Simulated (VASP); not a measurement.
# Fe (P6_3/mmc) in VASP: further runs

Fe is run at these levels: LDA; tasks: single point.

All numbers are computed with VASP 6.6.1; they aren't measurements. Logs are shortened: lines on timing, memory, paths and dates and some standing lists are left out, and cuts for length are marked.

## (1) The cell of the first run

It takes space group P6_3/mmc (No. 194, hexagonal). Conventional cell: a = 2.308 Å, b = 2.308 Å, c = 3.647 Å, α = 90.00°, β = 90.00°, γ = 120.00°. Fe (site symmetry -6m2) has 12 Fe at 2.26 to 2.31 Å within 3.0 Å.

This isn't the form of Fe at room conditions, which is bcc.

## (2) Single point, LDA (8.41 Å³/atom)

INCAR reads:

```
SYSTEM = Fe
PREC     = Accurate       ! precision mode
ENCUT    = 690            ! plane-wave cutoff, eV
EDIFF    = 1E-6           ! SCF threshold, eV
ISMEAR   = -1             ! smearing method
SIGMA    = 0.1            ! smearing width, eV
LREAL    = .False.        ! projectors in reciprocal space
LASPH    = .True.         ! aspherical terms in the spheres
NELM     = 120            ! most SCF steps
ALGO     = Normal         ! electronic algorithm
ISIF     = 2              ! what is computed and relaxed
LWAVE    = .False.        ! write WAVECAR
LCHARG   = .True.         ! write CHGCAR
GGA      = CA             ! functional
LELF     = .True.         ! ELF
LVHAR    = .True.       
NBANDS   = 23             ! bands
GGA_COMPAT= .False.
```

KPOINTS reads:

```
regular mesh
0
Gamma
  17 17 9
  0 0 0
```

POSCAR reads:

```
Fe
1.0
    2.3076533463      0.0000000000      0.0000000000
   -1.1538266732      1.9984864210      0.0000000000
    0.0000000000      0.0000000000      3.6469725817
Fe
2
Direct
    0.3333333333      0.6666666667      0.2500000000
    0.6666666667      0.3333333333      0.7500000000
```

Potentials or basis: VASP PAW LDA potentials, release 64 (Fe_sv).

Run with:

```console
$ cat potpaw_LDA.64/Fe_sv/POTCAR > POTCAR
$ mpirun -np 1 vasp_std > vasp.out
```

OUTCAR:

```text
SYSTEM = Fe
   PREC = Accurate
   ENCUT = 690
   EDIFF = 1E-6
   ISMEAR = -1
   LREAL = .False.
   LASPH = .True.
   NELM = 120
   ISIF = 2
   GGA = CA

 ion  position               nearest neighbor table
   1  0.333  0.667  0.250-   2 2.26   2 2.26   2 2.26   2 2.26   2 2.26   2 2.26
   2  0.667  0.333  0.750-   1 2.26   1 2.26   1 2.26   1 2.26   1 2.26   1 2.26

  LATTYP: Found a hexagonal cell.
 ALAT       =     2.3076533463
 C/A-ratio  =     1.5803814674

  Lattice vectors:

 A1 = (   2.3076533463,   0.0000000000,   0.0000000000)
 A2 = (  -1.1538266732,   1.9984864210,   0.0000000000)
 A3 = (   0.0000000000,   0.0000000000,   3.6469725817)

Analysis of symmetry for initial positions (statically):
=====================================================================
 Subroutine PRICEL returns:
 Original cell was already a primitive cell.

 Routine SETGRP: Setting up the symmetry group for a
 hexagonal supercell.

 Subroutine GETGRP returns: Found 24 space group operations
 (whereof 12 operations were pure point group operations)
 out of a pool of 24 trial point group operations.

The static configuration has the point symmetry D_3d.
 The point group associated with its full space group is D_6h.

Analysis of symmetry for dynamics (positions and initial velocities):
=====================================================================
 Subroutine PRICEL returns:
 Original cell was already a primitive cell.

 Routine SETGRP: Setting up the symmetry group for a
 hexagonal supercell.

 Subroutine GETGRP returns: Found 24 space group operations
 (whereof 12 operations were pure point group operations)
 out of a pool of 24 trial point group operations.

The dynamic configuration has the point symmetry D_3d.
 The point group associated with its full space group is D_6h.

 Subroutine INISYM returns: Found 24 space group operations
 (whereof 12 operations are pure point group operations),
 and found     1 'primitive' translations

----------------------------------------------------------------------------------------

                                     Primitive cell

  volume of cell :      16.8192

  direct lattice vectors                    reciprocal lattice vectors
     2.307653346  0.000000000  0.000000000     0.433340650  0.250189341  0.000000000
    -1.153826673  1.998486421  0.000000000     0.000000000  0.500378681  0.000000000
     0.000000000  0.000000000  3.646972582     0.000000000  0.000000000  0.274200032

  length of vectors
     2.307653346  2.307653346  3.646972582     0.500378681  0.500378681  0.274200032

  position of ions in fractional coordinates (direct lattice)
     0.333333333  0.666666667  0.250000000
     0.666666667  0.333333333  0.750000000

  ion indices of the primitive-cell ions
   primitive index   ion index
                 1           1
                 2           2

----------------------------------------------------------------------------------------

 KPOINTS: regular mesh

Automatic generation of k-mesh.
 Grid dimensions read from file:
 generate k-points for:   17   17    9

 Generating k-lattice:

  Cartesian coordinates                     Fractional coordinates (reciprocal lattice)
     0.025490626  0.014717020  0.000000000     0.058823529  0.000000000  0.000000000
     0.000000000  0.029434040  0.000000000     0.000000000  0.058823529  0.000000000
     0.000000000  0.000000000  0.030466670     0.000000000  0.000000000  0.111111111

  Length of vectors
     0.029434040  0.029434040  0.030466670

  Shift w.r.t. Gamma in fractional coordinates (k-lattice)
     0.000000000  0.000000000  0.000000000

 Subroutine IBZKPT returns following result:
 ===========================================

 Found    165 irreducible k-points:

 Following reciprocal coordinates:
            Coordinates               Weight
  0.000000  0.000000  0.000000      1.000000
  0.058824 -0.000000  0.000000      6.000000
  0.117647  0.000000  0.000000      6.000000
  0.176471 -0.000000  0.000000      6.000000
  0.235294  0.000000  0.000000      6.000000
  0.294118 -0.000000  0.000000      6.000000
[... 16 lines left out ...]
  0.411765  0.117647  0.000000     12.000000
  0.176471  0.176471  0.000000      6.000000
 [... further k-points ...]
   k-points           NKPTS =    165   k-points in BZ     NKDIM =    165   number of bands    NBANDS=     23
   number of dos      NEDOS =    301   number of ions     NIONS =      2
   total plane-waves  NPLWV =  12800
   dimension x,y,z NGX =    20 NGY =   20 NGZ =   32
   dimension x,y,z NGXF=    40 NGYF=   40 NGZF=   64
   ions per type =               2
   NGX,Y,Z   is equivalent  to a cutoff of  14.41, 14.41, 14.59 a.u.
   NGXF,Y,Z  is equivalent  to a cutoff of  28.82, 28.82, 29.17 a.u.
 SYSTEM =  Fe
   PREC   = accura    normal or accurate (medium, high low for compatibility)
   ISTART =      0    job   : 0-new  1-cont  2-samecut
   ICHARG =      2    charge: 1-file 2-atom 10-const
   ISPIN  =      1    spin polarized calculation?
   LNONCOLLINEAR =      F non collinear calculations
   LSORBIT =      F    spin-orbit coupling
   LASPH  =      T    aspherical Exc in radial PAW
   ENCUT  =  690.0 eV  50.71 Ry    7.12 a.u.   4.94  4.94  7.81*2*pi/ulx,y,z
   NELM   =    120;   NELMIN=  2; NELMDL= -5     # of ELM steps
   EDIFF  = 0.1E-05   stopping-criterion for ELM
   LREAL  =      F    real-space projection
   EDIFFG = 0.1E-04   stopping-criterion for IOM
   NSW    =      0    number of steps for IOM
   IBRION =     -1    ionic relax: 0-MD 1-quasi-New 2-CG
   NFREE  =      0    steps in history (QN), initial steepest desc. (CG)
   ISIF   =      2    stress and relaxation
   ISYM   =      2    0-nonsym 1-usesym 2-fastsym
   POTIM  = 0.5000    time-step for ionic-motion
   TEBEG  =    0.0;   TEEND  =   0.0 temperature during run
   PSTRESS=    0.0 pullay stress
   NELECT =      32.0000    total number of electrons
   NUPDOWN=      -1.0000    fix difference up-down
   EMIN   =  10.00;   EMAX   =-10.00  energy-range for DOS
   EFERMI =   0.00;   METHOD = LEGACY
   ISMEAR =    -1;   SIGMA  =   0.10  broadening in eV -4-tet -1-fermi 0-gaus
   EFERMI_NEDOS =   21; number of points for ismear=-14 and -15
   IALGO  =     38    algorithm
   IMIX   =      4    mixing-type and parameters
     AMIX     =   0.40;   BMIX     =  1.00
     AMIX_MAG =   1.60;   BMIX_MAG =  1.00
  volume/ion in A,a.u.               =       8.41        56.75
  Fermi-wavevector in a.u.,A,eV,Ry     =   2.028570  3.833442 55.989301  4.115098
  Thomas-Fermi vector in A             =   3.037029
   LORBIT       =      0    0 simple, 1 ext, 2 COOP (PROOUT), +10 PAW based schemes
   GGA     = CA    functional components
   LHFCALC =     F    Hartree Fock is set to
   AEXX    =    0.0000 exact exchange contribution
   IVDW    =     0    specifies the selected vdW correction
   LEPSILON=     F    determine dielectric tensor
   LRPA    =     F    only Hartree local field effects (RPA)
 non-spin polarized calculation
  energy-cutoff  :      690.00
  volume of cell :       16.82
 maximum number of plane-waves:       708
 NGX is ok and might be reduce to    20
   NGX =  9   NGY =  9   NGZ = 15

 number of electron      31.9999993 magnetization

 Free energy of the ion-electron system (eV)
  ---------------------------------------------------
  ext. energy  EPLUGINS =         0.00000000
  ---------------------------------------------------
  free energy    TOTEN  =       -18.67698471 eV

  energy without entropy =      -18.61277113  energy(sigma->0) =      -18.64487792

 E-fermi :  17.3164     XC(G=0): -16.1303

 val. band max:       17.3139803579   @ k =   0.4706   0.0588   0.3333
 cond. band min:      17.3213137114   @ k =   0.2941  -0.0000   0.0000
 fundamental gap:      0.0073333535
 Fermi energy:        17.3163613105

 k-point     1 :       0.0000    0.0000    0.0000
  band No.  band energies     occupation
      1     -69.3496      2.00000
      2     -69.0429      2.00000
      3     -36.4700      2.00000
      4     -35.4280      2.00000
      5     -35.4280      2.00000
      6     -35.2496      2.00000
[... 15 lines left out ...]
     22      40.1613      0.00000
     23      44.3328      0.00000

 k-point     2 :       0.0588   -0.0000    0.0000
  band No.  band energies     occupation
      1     -69.3420      2.00000
      2     -69.0399      2.00000
      3     -36.4565      2.00000
      4     -35.4555      2.00000
      5     -35.4373      2.00000
      6     -35.2782      2.00000
[... 15 lines left out ...]
     22      39.9266      0.00000
     23      43.5690      0.00000

 k-point     3 :       0.1176    0.0000    0.0000
  band No.  band energies     occupation
      1     -69.3200      2.00000
      2     -69.0315      2.00000
      3     -36.4169      2.00000
      4     -35.5344      2.00000
      5     -35.4633      2.00000
      6     -35.3591      2.00000
[... 15 lines left out ...]
     22      38.8275      0.00000
     23      42.2735      0.00000

 k-point     4 :       0.1765   -0.0000    0.0000
  band No.  band energies     occupation
      1     -69.2858      2.00000
      2     -69.0193      2.00000
      3     -36.3542      2.00000
      4     -35.6549      2.00000
      5     -35.5017      2.00000
      6     -35.4798      2.00000
[... 15 lines left out ...]
     22      36.6931      0.00000
     23      41.2304      0.00000

 k-point     5 :       0.2353    0.0000    0.0000
  band No.  band energies     occupation
      1     -69.2431      2.00000
      2     -69.0060      2.00000
      3     -36.2729      2.00000
      4     -35.8013      2.00000
      5     -35.6213      2.00000
      6     -35.5463      2.00000
[... 434 lines left out ...]
 k-point    22 :       0.3529    0.1176    0.0000
  band No.  band energies     occupation
      1     -69.1013      2.00000
      2     -68.9857      2.00000
      3     -36.1680      2.00000
      4     -35.9724      2.00000
      5     -35.9654      2.00000
      6     -35.7066      2.00000
[... 15 lines left out ...]
     22      30.9551      0.00000
     23      32.9957      0.00000

 k-point    23 :       0.4118    0.1176    0.0000
  band No.  band energies     occupation
      1     -69.0786      2.00000
      2     -68.9885      2.00000
      3     -36.2195      2.00000
      4     -36.0046      2.00000
      5     -35.9062      2.00000
      6     -35.7330      2.00000
[... 15 lines left out ...]
     22      31.5470      0.00000
     23      32.4343      0.00000

 k-point    24 :       0.1765    0.1765    0.0000
  band No.  band energies     occupation
      1     -69.1856      2.00000
      2     -68.9922      2.00000
      3     -36.1570      2.00000
      4     -35.8763      2.00000
      5     -35.8696      2.00000
      6     -35.5710      2.00000
[... 15 lines left out ...]
     22      32.8255      0.00000
     23      33.8875      0.00000

 [... further k-points ...]
[... 5 lines left out ...]
  --------------------------------------------------------------------------------------
  -------------------------------------------------------------------------------------
  Total        5.9609509      5.9609509      6.2216358     -0.0000000      0.0000000     -0.0000000
  in kB      567.8346051    567.8346051    592.6672021     -0.0000000      0.0000000     -0.0000000
  external PRESSURE =     576.1121374 kB  Pullay stress =       0.0000000 kB

 VOLUME and BASIS-vectors are now :
 -----------------------------------------------------------------------------
  energy-cutoff  :      690.00
  volume of cell :       16.82
      direct lattice vectors                 reciprocal lattice vectors
     2.307653346  0.000000000  0.000000000     0.433340650  0.250189341  0.000000000
    -1.153826673  1.998486421  0.000000000     0.000000000  0.500378681  0.000000000
     0.000000000  0.000000000  3.646972582     0.000000000  0.000000000  0.274200032

 POSITION                                       TOTAL-FORCE (eV/Angst)
 -----------------------------------------------------------------------------------
     -0.00000      1.33232      0.91174        -0.000000      0.000000      0.000000
      1.15383      0.66616      2.73523         0.000000      0.000000      0.000000
 -----------------------------------------------------------------------------------
    total drift:                               -0.000000      0.000000     -0.000000

  FREE ENERGIE OF THE ION-ELECTRON SYSTEM (eV)
  ---------------------------------------------------
  free  energy   TOTEN  =       -18.6769847113 eV

  energy  without entropy=      -18.6127711304  energy(sigma->0) =      -18.64487792
```

Run time: 48 s. Hardware: 1 thread of Intel Xeon Platinum 8488C (Sapphire Rapids), shared host; peak memory 0.18 GiB.

What came out:

```
Free energy            : -18.6770 eV
Pressure               : 57.6 GPa
Band gap on the k mesh : zero (bands 16 and 17 overlap by 2.53 eV)
```

Levels at points of the mesh, in eV from the Fermi level:
```tsv
k point	band 13	band 14	band 15	band 16	band 17	band 18	band 19	band 20
(0.00, 0.00, 0.00)	-2.04	-1.59	-1.59	-1.13	-1.13	0.70	0.95	0.95
```

Caveat: the cell stands under pressure; the run has no spin polarisation.

## (3) Single point, LDA (9.17 Å³/atom)

This run uses another cell than the first one, of 9.17 Å³/atom.

INCAR reads:

```
PREC = Accurate
ENCUT = 690
EDIFF = 1E-6
ISMEAR = -1
SIGMA = 0.1
LREAL = F
LASPH = T
NELM = 120
ALGO = Normal
ISIF = 2
LWAVE = F
LCHARG = F
NBANDS = 23
GGA_COMPAT = F
```

KPOINTS reads:

```
Automatic mesh
0
Gamma
  17 17 9
```

POSCAR reads:

```
Fe
1.0
    2.3755641191      0.0000000000      0.0000000000
   -1.1877820596      2.0572988754      0.0000000000
    0.0000000000      0.0000000000      3.7542975085
Fe
2
Direct
    0.3333333333      0.6666666667      0.2500000000
    0.6666666667      0.3333333333      0.7500000000
```

Potentials or basis: VASP PAW LDA potentials, release 64 (Fe_sv).

Run with:

```console
$ cat potpaw_LDA.64/Fe_sv/POTCAR > POTCAR
$ mpirun -np 1 vasp_std > vasp.out
```

Run time: 31 s. Hardware: 1 thread of Intel Xeon 6975P-C (Granite Rapids), shared host; peak memory 0.18 GiB.

It converged, with:

```yaml
Free_energy: -19.0150 eV
Pressure: 14.1 GPa
Band_gap_on_the_k_mesh: zero (bands 16 and 17 overlap by 2.22 eV)
```

Stress tensor (GPa, compression positive):
```
13.79  0.00  0.00
 0.00 13.79  0.00
 0.00  0.00 14.62
```

Levels at points of the mesh, in eV from the Fermi level:
```
           k point  band 13  band 14  band 15  band 16  band 17  band 18  band 19  band 20
(0.00, 0.00, 0.00)    -1.80    -1.40    -1.40    -0.99    -0.99     0.59     0.85     0.85
```

Caveat: the cell stands under pressure; the run has no spin polarisation. Spin polarisation is off, so any magnetic state and its effect on volume and gap are missing.

## (4) Single point, LDA (8.79 Å³/atom)

This run uses another cell than the first one, of 8.79 Å³/atom.

INCAR reads:

```
PREC     = Accurate       # precision mode
ENCUT    = 690            # plane-wave cutoff, eV
EDIFF    = 1E-6           # SCF threshold, eV
ISMEAR   = -1             # smearing method
SIGMA    = 0.1            # smearing width, eV
LREAL    = False          # projectors in reciprocal space
LASPH    = True           # aspherical terms in the spheres
NELM     = 120            # most SCF steps
ALGO     = Normal         # electronic algorithm
ISIF     = 2              # what is computed and relaxed
LWAVE    = False          # write WAVECAR
LCHARG   = False          # write CHGCAR
NBANDS   = 23             # bands
GGA_COMPAT= False
```

KPOINTS reads:

```
regular mesh
0
Gamma
  17 17 9
```

POSCAR reads:

```
Fe
1.0
    2.3421010122      0.0000000000      0.0000000000
   -1.1710505061      2.0283189747      0.0000000000
    0.0000000000      0.0000000000      3.7014130344
Fe
2
Direct
    0.3333333333      0.6666666667      0.2500000000
    0.6666666667      0.3333333333      0.7500000000
```

Run with:

```console
$ cat potpaw_LDA.64/Fe_sv/POTCAR > POTCAR
$ mpirun -np 1 vasp_std > vasp.out
```

Run time: 44 s. Hardware: 1 thread of Intel Xeon 6975P-C (Granite Rapids), shared host; peak memory 0.18 GiB.

It converged, with:

- Free energy: -18.8978 eV
- Pressure: 33.4 GPa
- Band gap on the k mesh: zero (bands 16 and 17 overlap by 2.36 eV)

Stress tensor (GPa, compression positive):
```
32.88  0.00  0.00
 0.00 32.88  0.00
 0.00  0.00 34.47
```

Levels at points of the mesh, in eV from the Fermi level:
```tsv
k point	band 13	band 14	band 15	band 16	band 17	band 18	band 19	band 20
(0.00, 0.00, 0.00)	-1.91	-1.49	-1.49	-1.06	-1.06	0.64	0.90	0.90
```

Caveat: the cell stands under pressure; the run has no spin polarisation. Spin polarisation is off, so any magnetic state and its effect on volume and gap are missing.

## (5) The runs side by side

```csv
cell,gap on the mesh (eV),pressure (GPa)
"a = 2.308, b = 2.308, c = 3.647 Å, angles 90.0, 90.0, 120.0°, 2 atoms",none,57.6
"a = 2.376, b = 2.376, c = 3.754 Å, angles 90.0, 90.0, 120.0°, 2 atoms",none,14.1
"a = 2.342, b = 2.342, c = 3.701 Å, angles 90.0, 90.0, 120.0°, 2 atoms",none,33.4
```

Alike in all rows: task single point; level LDA; potentials or basis VASP PAW LDA potentials, release 64 (Fe_sv); no spin polarisation; k mesh 17 × 17 × 9; cutoff (eV) 690; smearing fermi-dirac 0.1 eV.

Caveats: the cell stands under pressure; the run has no spin polarisation.

Absolute energies hang on the potentials; compare differences alone.
